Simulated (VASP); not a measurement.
Input of a VASP 6.6.1 run:

The input INCAR:

```
SYSTEM = Si11N16
PREC     = Accurate       ! precision mode
ENCUT    = 520            ! plane-wave cutoff, eV
EDIFF    = 1E-6           ! SCF threshold, eV
ISMEAR   = -1             ! smearing method
SIGMA    = 0.01           ! smearing width, eV
LREAL    = .False.        ! projectors in reciprocal space
LASPH    = .True.         ! aspherical terms in the spheres
NELM     = 200            ! most SCF steps
ALGO     = Normal         ! electronic algorithm
ISIF     = 2              ! what is computed and relaxed
LWAVE    = .False.        ! write WAVECAR
LCHARG   = .False.        ! write CHGCAR
ISPIN    = 2              ! spin polarisation
MAGMOM   = 0 0 0 0 0 0 0 0 0 0 0 0.01 0.06 0 0.05 0 0.28 0.04 0 0.02 0 0 0 0 0.27 0 0 ! initial moments
LORBIT   = 11             ! projections on sites
NUPDOWN  = 1.0            ! fixed moment
GGA      = PS             ! functional
NELECT   = 127.0        
NBANDS   = 85             ! bands
GGA_COMPAT= .False.
```

File KPOINTS:

```
Automatic mesh
0
Gamma
  1 1 1
  0.25 0.25 0.25
```

POSCAR

```
Si11N16
1.0
    7.6633883300      0.0000000000      0.0000000000
   -3.8316941700      6.6366889800      0.0000000000
    0.0000000000      0.0000000000      5.8522780000
Si N
11 16
Direct
    0.2307825800      0.8293143300      0.3675153000
    0.4021374700      0.2257266200     -0.3727936600
    0.8215233100      0.5858499800      0.1285900800
    0.1774691800      0.4010029000      0.3765448700
    0.5876035300      0.7617644000      0.3745911900
    0.7671945200      0.1775857200      0.1273489900
    0.2296149600      0.8289164200      0.8836014100
    0.8213225000      0.5883970300      0.6271780800
    0.1759098800      0.4018138600      0.8694494400
    0.5878175800      0.7627691100      0.8756774500
    0.7634693000      0.1724987300      0.6255813800
    0.3297171200      0.6641720400      0.3759766000
    0.6884011700      0.3396295900      0.1379233500
    0.9666280000      0.6756592200      0.3825471500
    0.2918187700      0.9569513400      0.1254564500
    0.6715607200      0.7027350400      0.1250020900
    0.3334133900      0.3107088500      0.4018971000
    0.0367000000      0.3197067700      0.1229119300
    0.7013846300      0.0247725800      0.3770123800
    0.3294722400      0.6650000300      0.8698841300
    0.6634152600      0.3291022900      0.6318874900
    0.9651939200      0.6720250700      0.8728624600
    0.3015152400      0.9649482400      0.6260800800
    0.6706285600      0.7012669800      0.6255848200
    0.3302121200      0.3105171800      0.8502377400
    0.0211101800      0.3363464800      0.6219418900
    0.7020901200      0.0262089800      0.8750664300
```

Potentials or basis: VASP PAW PBE potentials, release 64 (Si, N).

The run is started by

```console
$ cat potpaw_PBE.64/Si/POTCAR potpaw_PBE.64/N/POTCAR > POTCAR
$ mpirun -np 1 vasp_std > vasp.out
```

Question: Estimate the largest force.

Answer: 0.265 eV/Å.

Forces in eV/Å, atoms in the order of the input:
```
Si  -0.045 -0.058  0.047
Si  -0.024  0.084  0.051
Si  -0.002  0.124 -0.063
Si   0.026  0.048 -0.002
Si   0.026 -0.116  0.027
Si   0.151 -0.085 -0.071
Si   0.018 -0.090  0.027
Si  -0.020 -0.068  0.014
Si  -0.046  0.137 -0.043
Si  -0.024 -0.129  0.004
Si   0.060  0.099 -0.005
N   -0.071 -0.005  0.085
N   -0.046  0.019 -0.183
N    0.057 -0.007 -0.142
N    0.052 -0.020 -0.006
N   -0.002 -0.005  0.041
N   -0.123  0.113  0.038
N   -0.159 -0.064  0.148
N   -0.027  0.113  0.010
N   -0.027 -0.025  0.031
N    0.082  0.024 -0.059
N    0.094  0.084  0.095
N    0.033 -0.119 -0.032
N   -0.005 -0.004  0.020
N    0.193 -0.045 -0.176
N   -0.126 -0.096  0.117
N   -0.047  0.090  0.028
```

Caveat: the k points lie up to 0.54 Å⁻¹ apart; the cell carries a net charge on a neutralising background, which shifts energy and pressure; the PAW data sets were made with another functional, which shifts forces and pressure a little; the total moment is fixed, so each spin has its own Fermi level and the state may be an excited one.

Time and hardware: the PBEsol single point behind this (27 atoms in its input) took 14 min of wall time on one MPI rank of Intel Xeon 8259CL. The host was shared with other jobs, which can slow a run.
